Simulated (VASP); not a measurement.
# HfO2 (Fm-3m) in VASP: notebook

The runs below take HfO2 through single point, relaxation of cell and atoms, with PBE.

Program: VASP 6.6.1. These are calculated values, not measurements. Logs are shortened: lines on timing, memory, paths and dates and some standing lists are left out, and cuts for length are marked.

### Step 1. The cell of the first run

The structure is cubic, space group Fm-3m (No. 225). The conventional cell has a = 5.098 Å, b = 5.098 Å, c = 5.098 Å, α = 90.00°, β = 90.00°, γ = 90.00°. Within 2.9 Å of Hf (site symmetry m-3m) lie 8 O at 2.21 Å. O (site symmetry -43m) has 4 Hf at 2.21 Å and 6 O at 2.55 Å within 2.9 Å.

### Step 2. Single point, PBE

Contents of INCAR:

```
  ALGO = Normal
  EDIFF = 1E-6
  ENCUT = 600
  GGA = PE
  GGA_COMPAT = F
  ISIF = 2
  ISMEAR = 0
  LASPH = T
  LCHARG = F
  LREAL = F
  LWAVE = F
  NBANDS = 18
  NELM = 120
  PREC = Accurate
  SIGMA = 0.02
```

Contents of KPOINTS:

```
k-points
0
Gamma
  8 8 8
```

Contents of POSCAR:

```
HfO2
1.0
    0.0000000000      2.5490413399      2.5490413399
    2.5490413399      0.0000000000      2.5490413399
    2.5490413399      2.5490413399      0.0000000000
Hf O
1 2
Direct
    0.0000000000      0.0000000000      0.0000000000
    0.2500000000      0.2500000000      0.2500000000
    0.7500000000      0.7500000000      0.7500000000
```

Potentials or basis: VASP PAW PBE potentials, release 64 (Hf_pv, O).

Launch:

```console
$ cat potpaw_PBE.64/Hf_pv/POTCAR potpaw_PBE.64/O/POTCAR > POTCAR
$ mpirun -np 1 vasp_std > vasp.out
```

OUTCAR:

```text
EDIFF = 1E-6
   ENCUT = 600
   GGA = PE
   ISIF = 2
   ISMEAR = 0
   LASPH = T
   LREAL = F
   NELM = 120
   PREC = Accurate

 ion  position               nearest neighbor table
   1  0.000  0.000  0.000-   3 2.21   3 2.21   3 2.21   2 2.21   3 2.21   2 2.21   2 2.21   2 2.21

   2  0.250  0.250  0.250-   1 2.21   1 2.21   1 2.21   1 2.21
   3  0.750  0.750  0.750-   1 2.21   1 2.21   1 2.21   1 2.21

  LATTYP: Found a face centered cubic cell.
 ALAT       =     5.0980826798

  Lattice vectors:

 A1 = (   0.0000000000,   2.5490413399,   2.5490413399)
 A2 = (   2.5490413399,   0.0000000000,   2.5490413399)
 A3 = (   2.5490413399,   2.5490413399,   0.0000000000)

Analysis of symmetry for initial positions (statically):
=====================================================================
 Subroutine PRICEL returns:
 Original cell was already a primitive cell.

 Routine SETGRP: Setting up the symmetry group for a
 face centered cubic supercell.

 Subroutine GETGRP returns: Found 48 space group operations
 (whereof 48 operations were pure point group operations)
 out of a pool of 48 trial point group operations.

The static configuration has the point symmetry O_h .

Analysis of symmetry for dynamics (positions and initial velocities):
=====================================================================
 Subroutine PRICEL returns:
 Original cell was already a primitive cell.

 Routine SETGRP: Setting up the symmetry group for a
 face centered cubic supercell.

 Subroutine GETGRP returns: Found 48 space group operations
 (whereof 48 operations were pure point group operations)
 out of a pool of 48 trial point group operations.

The dynamic configuration has the point symmetry O_h .

 Subroutine INISYM returns: Found 48 space group operations
 (whereof 48 operations are pure point group operations),
 and found     1 'primitive' translations

----------------------------------------------------------------------------------------

                                     Primitive cell

  volume of cell :      33.1254

  direct lattice vectors                    reciprocal lattice vectors
     0.000000000  2.549041340  2.549041340    -0.196152174  0.196152174  0.196152174
     2.549041340  0.000000000  2.549041340     0.196152174 -0.196152174  0.196152174
     2.549041340  2.549041340  0.000000000     0.196152174  0.196152174 -0.196152174

  length of vectors
     3.604888834  3.604888834  3.604888834     0.339745531  0.339745531  0.339745531

  position of ions in fractional coordinates (direct lattice)
     0.000000000  0.000000000  0.000000000
     0.250000000  0.250000000  0.250000000
     0.750000000  0.750000000  0.750000000

  ion indices of the primitive-cell ions
   primitive index   ion index
                 1           1
                 2           2
                 3           3

----------------------------------------------------------------------------------------

 KPOINTS: k-points

Automatic generation of k-mesh.
 Grid dimensions read from file:
 generate k-points for:    8    8    8

 Generating k-lattice:

  Cartesian coordinates                     Fractional coordinates (reciprocal lattice)
    -0.024519022  0.024519022  0.024519022     0.125000000  0.000000000  0.000000000
     0.024519022 -0.024519022  0.024519022     0.000000000  0.125000000  0.000000000
     0.024519022  0.024519022 -0.024519022     0.000000000  0.000000000  0.125000000

  Length of vectors
     0.042468191  0.042468191  0.042468191

  Shift w.r.t. Gamma in fractional coordinates (k-lattice)
     0.000000000  0.000000000  0.000000000

 Subroutine IBZKPT returns following result:
 ===========================================

 Found     29 irreducible k-points:

 Following reciprocal coordinates:
            Coordinates               Weight
  0.000000  0.000000  0.000000      1.000000
  0.125000  0.000000  0.000000      8.000000
  0.250000  0.000000  0.000000      8.000000
  0.375000  0.000000  0.000000      8.000000
  0.500000  0.000000  0.000000      4.000000
  0.125000  0.125000  0.000000      6.000000
[... 16 lines left out ...]
  0.500000  0.250000  0.125000     48.000000
 -0.375000  0.250000  0.125000     24.000000
 [... further k-points ...]
   k-points           NKPTS =     29   k-points in BZ     NKDIM =     29   number of bands    NBANDS=     18
   number of dos      NEDOS =    301   number of ions     NIONS =      3
   total plane-waves  NPLWV =  27000
   dimension x,y,z NGX =    30 NGY =   30 NGZ =   30
   dimension x,y,z NGXF=    60 NGYF=   60 NGZF=   60
   ions per type =               1   2
   NGX,Y,Z   is equivalent  to a cutoff of  13.84, 13.84, 13.84 a.u.
   NGXF,Y,Z  is equivalent  to a cutoff of  27.67, 27.67, 27.67 a.u.
 SYSTEM =  unknown system
   PREC   = accura    normal or accurate (medium, high low for compatibility)
   ISTART =      0    job   : 0-new  1-cont  2-samecut
   ICHARG =      2    charge: 1-file 2-atom 10-const
   ISPIN  =      1    spin polarized calculation?
   LNONCOLLINEAR =      F non collinear calculations
   LSORBIT =      F    spin-orbit coupling
   LASPH  =      T    aspherical Exc in radial PAW
   ENCUT  =  600.0 eV  44.10 Ry    6.64 a.u.   7.20  7.20  7.20*2*pi/ulx,y,z
   NELM   =    120;   NELMIN=  2; NELMDL= -5     # of ELM steps
   EDIFF  = 0.1E-05   stopping-criterion for ELM
   LREAL  =      F    real-space projection
   EDIFFG = 0.1E-04   stopping-criterion for IOM
   NSW    =      0    number of steps for IOM
   IBRION =     -1    ionic relax: 0-MD 1-quasi-New 2-CG
   NFREE  =      0    steps in history (QN), initial steepest desc. (CG)
   ISIF   =      2    stress and relaxation
   ISYM   =      2    0-nonsym 1-usesym 2-fastsym
   POTIM  = 0.5000    time-step for ionic-motion
   TEBEG  =    0.0;   TEEND  =   0.0 temperature during run
   PSTRESS=    0.0 pullay stress
   NELECT =      22.0000    total number of electrons
   NUPDOWN=      -1.0000    fix difference up-down
   EMIN   =  10.00;   EMAX   =-10.00  energy-range for DOS
   EFERMI =   0.00;   METHOD = LEGACY
   ISMEAR =     0;   SIGMA  =   0.02  broadening in eV -4-tet -1-fermi 0-gaus
   EFERMI_NEDOS =   21; number of points for ismear=-14 and -15
   IALGO  =     38    algorithm
   IMIX   =      4    mixing-type and parameters
     AMIX     =   0.40;   BMIX     =  1.00
     AMIX_MAG =   1.60;   BMIX_MAG =  1.00
  volume/ion in A,a.u.               =      11.04        74.51
  Fermi-wavevector in a.u.,A,eV,Ry     =   1.428331  2.699154 27.757644  2.040129
  Thomas-Fermi vector in A             =   2.548404
   LORBIT       =      0    0 simple, 1 ext, 2 COOP (PROOUT), +10 PAW based schemes
   GGA     = PE    functional components
   LHFCALC =     F    Hartree Fock is set to
   AEXX    =    0.0000 exact exchange contribution
   IVDW    =     0    specifies the selected vdW correction
   LEPSILON=     F    determine dielectric tensor
   LRPA    =     F    only Hartree local field effects (RPA)
 non-spin polarized calculation
 Gauss-broadening in eV      SIGMA  =   0.02
  energy-cutoff  :      600.00
  volume of cell :       33.13
 maximum number of plane-waves:      1124
 NGX is ok and might be reduce to    30
   NGX = 15   NGY = 15   NGZ = 15

 number of electron      21.9999994 magnetization

 Free energy of the ion-electron system (eV)
  ---------------------------------------------------
  ext. energy  EPLUGINS =         0.00000000
  ---------------------------------------------------
  free energy    TOTEN  =       -30.24856514 eV

  energy without entropy =      -30.24856514  energy(sigma->0) =      -30.24856514

 E-fermi :   4.2494     XC(G=0): -11.7499

 val. band max:        4.1360326082   @ k =   0.5000   0.5000   0.0000
 cond. band min:       7.8940230382   @ k =   0.5000   0.5000   0.0000
 fundamental gap:      3.7579904300
 Fermi energy:         4.2494074302

 k-point     1 :       0.0000    0.0000    0.0000
  band No.  band energies     occupation
      1     -25.6270      2.00000
      2     -25.6270      2.00000
      3     -25.6270      2.00000
      4     -14.4923      2.00000
      5     -11.5429      2.00000
      6      -1.1050      2.00000
[... 10 lines left out ...]
     17      14.3502      0.00000
     18      17.5303      0.00000

 k-point     2 :       0.1250    0.0000    0.0000
  band No.  band energies     occupation
      1     -25.6891      2.00000
      2     -25.6338      2.00000
      3     -25.6338      2.00000
      4     -14.2929      2.00000
      5     -11.7055      2.00000
      6      -0.9577      2.00000
[... 10 lines left out ...]
     17      14.0953      0.00000
     18      17.4933      0.00000

 k-point     3 :       0.2500    0.0000    0.0000
  band No.  band energies     occupation
      1     -25.8335      2.00000
      2     -25.6502      2.00000
      3     -25.6502      2.00000
      4     -13.8176      2.00000
      5     -12.0381      2.00000
      6      -0.5925      2.00000
[... 10 lines left out ...]
     17      13.6341      0.00000
     18      16.6334      0.00000

 k-point     4 :       0.3750    0.0000    0.0000
  band No.  band energies     occupation
      1     -25.9711      2.00000
      2     -25.6665      2.00000
      3     -25.6665      2.00000
      4     -13.4006      2.00000
      5     -12.2417      2.00000
      6      -0.2271      2.00000
[... 375 lines left out ...]
      4     -13.4125      2.00000
      5     -12.2844      2.00000
      6      -0.6008      2.00000
[... 10 lines left out ...]
     17      13.8310      0.00000
     18      17.1646      0.00000

 k-point    23 :       0.5000    0.2500    0.1250
  band No.  band energies     occupation
      1     -25.9450      2.00000
      2     -25.7672      2.00000
      3     -25.6896      2.00000
      4     -13.0358      2.00000
      5     -12.4423      2.00000
      6      -0.6048      2.00000
[... 10 lines left out ...]
     17      14.7733      0.00000
     18      16.9908      0.00000

 k-point    24 :      -0.3750    0.2500    0.1250
  band No.  band energies     occupation
      1     -25.9715      2.00000
      2     -25.7875      2.00000
      3     -25.6988      2.00000
      4     -12.9459      2.00000
      5     -12.4259      2.00000
      6      -0.6088      2.00000
[... 10 lines left out ...]
     17      15.0215      0.00000
     18      16.9619      0.00000

 [... further k-points ...]

------------------------ aborting loop because EDIFF is reached ----------------------------------------

  FORCE on cell =-STRESS in cart. coord.  units (eV):
  Direction    XX          YY          ZZ          XY          YZ          ZX
  --------------------------------------------------------------------------------------
  -------------------------------------------------------------------------------------
  Total       -0.8133443     -0.8133443     -0.8133443      0.0000000      0.0000000     -0.0000000
  in kB      -39.3390948    -39.3390948    -39.3390948      0.0000000      0.0000000     -0.0000000
  external PRESSURE =     -39.3390948 kB  Pullay stress =       0.0000000 kB

 VOLUME and BASIS-vectors are now :
 -----------------------------------------------------------------------------
  energy-cutoff  :      600.00
  volume of cell :       33.13
      direct lattice vectors                 reciprocal lattice vectors
     0.000000000  2.549041340  2.549041340    -0.196152174  0.196152174  0.196152174
     2.549041340  0.000000000  2.549041340     0.196152174 -0.196152174  0.196152174
     2.549041340  2.549041340  0.000000000     0.196152174  0.196152174 -0.196152174

 POSITION                                       TOTAL-FORCE (eV/Angst)
 -----------------------------------------------------------------------------------
      0.00000      0.00000      0.00000         0.000000     -0.000000     -0.000000
      1.27452      1.27452      1.27452        -0.000000      0.000000      0.000000
      3.82356      3.82356      3.82356        -0.000000      0.000000      0.000000
 -----------------------------------------------------------------------------------
    total drift:                                0.000000     -0.000000      0.000000

  FREE ENERGIE OF THE ION-ELECTRON SYSTEM (eV)
  ---------------------------------------------------
  free  energy   TOTEN  =       -30.2485651413 eV

  energy  without entropy=      -30.2485651413  energy(sigma->0) =      -30.24856514
```

It took 30 s on 1 thread of Intel Xeon 8481C, shared host; peak memory 0.18 GiB.

What came out:

| Property | Result |
| --- | --- |
| Free energy | -30.2486 eV |
| Pressure | -3.9 GPa |
| Band gap on the k mesh | 3.76 eV |

Levels at points of the mesh, in eV from the valence-band top:
```csv
k point,band 8,band 9,band 10,band 11,band 12,band 13,band 14,band 15
"(0.00, 0.00, 0.00)",-5.24,-0.60,-0.60,-0.60,3.84,3.84,5.71,10.21
"(0.50, 0.00, 0.00)",-3.02,-2.69,-1.81,-1.81,4.55,4.55,6.83,9.01
"(0.50, 0.50, 0.00)",-3.42,-1.50,-1.50,0.00,3.76,5.42,6.48,8.01
```

Caveat: the cell stands under tension; spin-orbit coupling is left out, which moves the levels of the heavy elements. A k mesh can miss the band edges.

### Step 3. Relaxation of cell and atoms, PBE

Contents of INCAR:

```
PREC     = Accurate       # precision mode
ENCUT    = 600            # plane-wave cutoff, eV
EDIFF    = 1E-7           # SCF threshold, eV
ISMEAR   = 0              # smearing method
SIGMA    = 0.02           # smearing width, eV
LREAL    = False          # projectors in reciprocal space
LASPH    = True           # aspherical terms in the spheres
NELM     = 120            # most SCF steps
ALGO     = Normal         # electronic algorithm
ISIF     = 3              # what is computed and relaxed
LWAVE    = False          # write WAVECAR
LCHARG   = False          # write CHGCAR
GGA      = PE             # functional
IBRION   = 2              # ionic algorithm
NSW      = 100            # ionic steps
EDIFFG   = -0.002         # ionic threshold
GGA_COMPAT= False        
NELMIN   = 4
```

Contents of KPOINTS:

```
regular mesh
0
Gamma
  8 8 8
```

Contents of POSCAR:

```
HfO2
1.0
    0.0000000000      2.5482641015      2.5482641015
    2.5482641015      0.0000000000      2.5482641015
    2.5482641015      2.5482641015      0.0000000000
Hf O
1 2
Direct
    0.0000000000      0.0000000000      0.0000000000
    0.2500000000      0.2500000000      0.2500000000
    0.7500000000      0.7500000000      0.7500000000
```

Potentials or basis: VASP PAW PBE potentials, release 64 (Hf_pv, O).

Launch:

```console
$ cat potpaw_PBE.64/Hf_pv/POTCAR potpaw_PBE.64/O/POTCAR > POTCAR
$ mpirun -np 1 vasp_std > vasp.out
```

OUTCAR:

```text
PREC = Accurate
   ENCUT = 600
   EDIFF = 1E-7
   ISMEAR = 0
   LREAL = False
   LASPH = True
   NELM = 120
   ISIF = 3
   GGA = PE
   IBRION = 2
   NSW = 100
   EDIFFG = -0.002
   NELMIN = 4

 ion  position               nearest neighbor table
   1  0.000  0.000  0.000-   3 2.21   3 2.21   3 2.21   2 2.21   3 2.21   2 2.21   2 2.21   2 2.21

   2  0.250  0.250  0.250-   1 2.21   1 2.21   1 2.21   1 2.21
   3  0.750  0.750  0.750-   1 2.21   1 2.21   1 2.21   1 2.21

  LATTYP: Found a face centered cubic cell.
 ALAT       =     5.0965282030

  Lattice vectors:

 A1 = (   0.0000000000,   2.5482641015,   2.5482641015)
 A2 = (   2.5482641015,   0.0000000000,   2.5482641015)
 A3 = (   2.5482641015,   2.5482641015,   0.0000000000)

[... 273 lines left out ...]
      3     -25.4146      2.00000
      4     -14.4550      2.00000
      5     -11.4254      2.00000
      6      -1.0660      2.00000
      7      -1.0660      2.00000
      8      -1.0660      2.00000
      9       3.6669      2.00000
     10       3.6669      2.00000
     11       3.6669      2.00000
     12       8.1548      0.00000
     13       8.1548      0.00000
     14      10.1084      0.00000
[... 401 lines left out ...]
      2     -25.5880      2.00000
      3     -25.4918      2.00000
      4     -12.8657      2.00000
      5     -12.3154      2.00000
      6      -0.5505      2.00000
      7      -0.2018      2.00000
      8       0.7598      2.00000
      9       2.0543      2.00000
     10       2.9215      2.00000
     11       3.0244      2.00000
     12       8.8772      0.00000
     13       9.2794      0.00000
     14      11.2690      0.00000
     15      12.3628      0.00000

 [... further k-points ...]

------------------------ aborting loop because EDIFF is reached ----------------------------------------

  FORCE on cell =-STRESS in cart. coord.  units (eV):
  Direction    XX          YY          ZZ          XY          YZ          ZX
  --------------------------------------------------------------------------------------
  -------------------------------------------------------------------------------------
  Total       -0.0034796     -0.0034796     -0.0034796      0.0000000      0.0000000     -0.0000000
  in kB       -0.1710380     -0.1710380     -0.1710380      0.0000000      0.0000000     -0.0000000
  external PRESSURE =      -0.1710380 kB  Pullay stress =       0.0000000 kB
[... 18 lines left out ...]
  FREE ENERGIE OF THE ION-ELECTRON SYSTEM (eV)
  ---------------------------------------------------
  free  energy   TOTEN  =       -30.2550088754 eV

  energy  without entropy=      -30.2550088754  energy(sigma->0) =      -30.25500888

 reached required accuracy - stopping structural energy minimisation
```

OSZICAR:

```text
N       E                     dE             d eps       ncg     rms          rms(c)
DAV:   1     0.108172975394E+03    0.10817E+03   -0.13877E+04   870   0.162E+03
DAV:   2    -0.319655219620E+02   -0.14014E+03   -0.13692E+03  1150   0.336E+02
DAV:   3    -0.360307634069E+02   -0.40652E+01   -0.40627E+01  1143   0.563E+01
[... 31 lines left out ...]
DAV:   7    -0.302550085065E+02    0.13280E-04   -0.66169E-05  1010   0.566E-02    0.540E-02
DAV:   8    -0.302550088355E+02   -0.32892E-06   -0.22034E-06  1075   0.115E-02    0.141E-02
DAV:   9    -0.302550090772E+02   -0.24179E-06   -0.49330E-07  1010   0.594E-03    0.144E-02
DAV:  10    -0.302550089616E+02    0.11569E-06   -0.71850E-08   477   0.271E-03    0.672E-03
DAV:  11    -0.302550088754E+02    0.86155E-07   -0.14534E-07   470   0.272E-03
   3 F= -.30255009E+02 E0= -.30255009E+02  d E =-.592440E-02
```

CONTCAR:

```text
HfO2
   1.00000000000000
     0.0000000000000000    2.5353669317205028    2.5353669317205028
     2.5353669317205028    0.0000000000000000    2.5353669317205028
     2.5353669317205028    2.5353669317205028    0.0000000000000000
  Hf              O
     1     2
Direct
     0.0000000000000000    0.0000000000000000    0.0000000000000000
     0.2500000000000000    0.2500000000000000    0.2500000000000000
     0.7500000000000000    0.7500000000000000    0.7500000000000000

  0.00000000E+00  0.00000000E+00  0.00000000E+00
  0.00000000E+00  0.00000000E+00  0.00000000E+00
  0.00000000E+00  0.00000000E+00  0.00000000E+00
```

Run time: 45 s. Hardware: 1 thread of Intel Xeon (Emerald Rapids), shared host; peak memory 0.18 GiB.

What came out:

- Free energy: -30.2550 eV
- Relaxed volume: 10.87 Å³/atom
- Relaxed cell: a = 3.586 Å, b = 3.586 Å, c = 3.586 Å, α = 60.00°, β = 60.00°, γ = 60.00°
- Space group after relaxing (to 0.1 Å): Fm-3m (No. 225)
- Energy gained by relaxing: 2.0 meV/atom
- Ionic steps: 3
- Pressure after relaxing: 0.0 GPa
- Band gap on the k mesh: 3.80 eV

Step by step:
| step | energy change (eV) | largest force (eV/Å) | pressure (GPa) | volume (Å³) |
| --- | --- | --- | --- | --- |
| 1 | 0.0000 | 0.0000 | -3.72 | 33.10 |
| 2 | 0.0067 | 0.0000 | 5.83 | 31.88 |
| 3 | -0.0059 | 0.0000 | -0.02 | 32.60 |

Final structure:
```
Hf O
1.0
     0.00000    2.53537    2.53537
     2.53537    0.00000    2.53537
     2.53537    2.53537    0.00000
Hf O
1 2
Direct
  0.00000 0.00000 0.00000
  0.25000 0.25000 0.25000
  0.75000 0.75000 0.75000
```

Caveat: spin-orbit coupling is left out, which moves the levels of the heavy elements. A k mesh can miss the band edges.
